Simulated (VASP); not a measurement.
Runs of VASP 6.6.1 on SrHfN2. The structure is tetragonal, space group P4/mmm (No. 123). The conventional cell has a = 3.448 Å, b = 3.448 Å, c = 4.801 Å, α = 90.00°, β = 90.00°, γ = 90.00°. Sr (site symmetry 4/mmm) has 6 N at 2.40 to 2.44 Å within 3.2 Å. Within 3.2 Å of N (site symmetry 4/mmm) lie 2 Sr at 2.40 Å and 4 Hf at 2.44 Å. Within 3.2 Å of N (site symmetry 4/mmm) lie 2 Hf at 2.40 Å and 4 Sr at 2.44 Å. Hf (site symmetry 4/mmm) has 6 N at 2.40 to 2.44 Å within 3.2 Å. 

| k mesh | smearing | gap on the mesh (eV) | pressure (GPa) |
| --- | --- | --- | --- |
| 6 × 6 × 4 | gaussian 0.5 eV | none | 1.6 |
| 6 × 6 × 4 | fermi-dirac 0.5 eV | none | (a) |
| 6 × 6 × 4, shifted | fermi-dirac 0.02 eV | 0.23 | 1.6 |
| 6 × 6 × 4 | fermi-dirac 0.001 eV | none | 1.7 |

Alike in all rows: task single point; level PBE; potentials or basis VASP PAW PBE potentials, release 64 (Sr_sv, N, Hf_pv); no spin polarisation; cell as given; cutoff (eV) 600.

**Question.** Estimate the missing entries.

**Answer.** (a) 2.2.

Caveats: spin-orbit coupling is left out, which moves the levels of the heavy elements; so wide a smearing shifts energies and pressures (at least some runs); semilocal functionals underestimate gaps, and a narrow one can read as zero (at least some runs); a shifted mesh leaves out Γ, where band edges can lie (at least some runs).

A k mesh can miss the band edges, and the runs leave out spin-orbit coupling on Hf, Sr.

A gap of «none» marks levels without a gap at the run's occupations.

Time and hardware: 4 timed runs behind this (PBE single point; inputs of 4 atoms) took 37 to 74 s of wall time each, on one MPI rank of various AMD EPYC and Intel Xeon processors. Launch command: `mpirun -np 1 vasp_std > vasp.out`. The hosts were shared with other jobs.
